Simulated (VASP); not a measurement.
A run of VASP 6.6.1 is set up as follows.

INCAR

```
SYSTEM = GaSb
PREC     = Accurate       ! precision mode
ENCUT    = 520            ! plane-wave cutoff, eV
EDIFF    = 1E-6           ! SCF threshold, eV
ISMEAR   = 0              ! smearing method
SIGMA    = 0.1            ! smearing width, eV
LREAL    = .FALSE.        ! projectors in reciprocal space
LASPH    = .TRUE.         ! aspherical terms in the spheres
NELM     = 100            ! most SCF steps
ALGO     = Normal         ! electronic algorithm
ISIF     = 2              ! what is computed and relaxed
LWAVE    = .FALSE.        ! write WAVECAR
LCHARG   = .FALSE.        ! write CHGCAR
GGA      = PE             ! functional
NBANDS   = 26             ! bands
```

The input KPOINTS:

```
regular mesh
0
G
  4 4 4
  0 0 0
```

Contents of POSCAR:

```
GaSb
1.0
    4.6375825458      0.0000000000      0.0000000000
    0.0000000000      4.6375825458      0.0000000000
    0.0000000000      0.0000000000      4.6747893442
Ga Sb
2 2
Direct
    0.5000000000      0.5000000000      0.0000000000
    0.0000000000      0.0000000000      0.0000000000
    0.5000000000      0.0000000000      0.3939099258
    0.0000000000      0.5000000000      0.6060900742
```

Potentials or basis: VASP PAW PBE potentials, release 64 (Ga_d, Sb).

Launch:

```bash
$ cat potpaw_PBE.64/Ga_d/POTCAR potpaw_PBE.64/Sb/POTCAR > POTCAR
$ mpirun -np 1 vasp_std > vasp.out
```

(1) Estimate the pressure.

(2) What does it give for the band gap on the k mesh?

(3) Predict the largest force.

## Answers

(1) -0.3 GPa.

(2) zero (band 18 reaches 7.42 eV, above the bottom of band 19 at 5.10 eV).

(3) 0.238 eV/Å.

Caveat: spin-orbit coupling is left out, which moves the levels of the heavy elements.

The PBE single point behind this (4 atoms in its input) took 2.6 min on one MPI rank of AMD EPYC 7R13 (Zen 3). The host was shared, so the time is rough.
